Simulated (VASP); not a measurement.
Input of a VASP 6.6.1 run:

File INCAR:

```
PREC     = Accurate       # precision mode
ENCUT    = 500            # plane-wave cutoff, eV
EDIFF    = 1E-6           # SCF threshold, eV
ISMEAR   = 0              # smearing method
SIGMA    = 0.2            # smearing width, eV
LREAL    = F              # projectors in reciprocal space
LASPH    = T              # aspherical terms in the spheres
NELM     = 120            # most SCF steps
ALGO     = Normal         # electronic algorithm
ISIF     = 2              # what is computed and relaxed
LWAVE    = F              # write WAVECAR
LCHARG   = F              # write CHGCAR
GGA      = PE             # functional
NBANDS   = 26             # bands
GGA_COMPAT= F
```

Contents of KPOINTS:

```
Automatic mesh
0
Gamma
  5 5 5
```

The input POSCAR:

```
ZnS4
1.0
   -3.6953630247      3.6953630247      2.0114024710
    3.6953630247     -3.6953630247      2.0114024710
    3.6953630247      3.6953630247     -2.0114024710
Zn S
1 4
Direct
    0.0000000000      0.0000000000      0.0000000000
    0.7268326285      0.8116623570      0.5384949855
    0.8116623570      0.2731673715      0.0848297284
    0.1883376430      0.7268326285      0.9151702716
    0.2731673715      0.1883376430      0.4615050145
```

Potentials or basis: VASP PAW PBE potentials, release 64 (Zn, S).

Command:

```sh
$ cat potpaw_PBE.64/Zn/POTCAR potpaw_PBE.64/S/POTCAR > POTCAR
$ mpirun -np 1 vasp_std > vasp.out
```

(1) Predict the band gap on the k mesh.

(2) What does it give for the pressure?

(3) Predict the largest force.

## Answers

(1) zero (bands 18 and 19 overlap by 2.44 eV).

(2) 0.1 GPa.

(3) 0.109 eV/Å.

Time and hardware: the PBE single point behind this (5 atoms in its input) took 1.9 min on one MPI rank of Intel Xeon 8481C. The host was shared, so the time is rough.
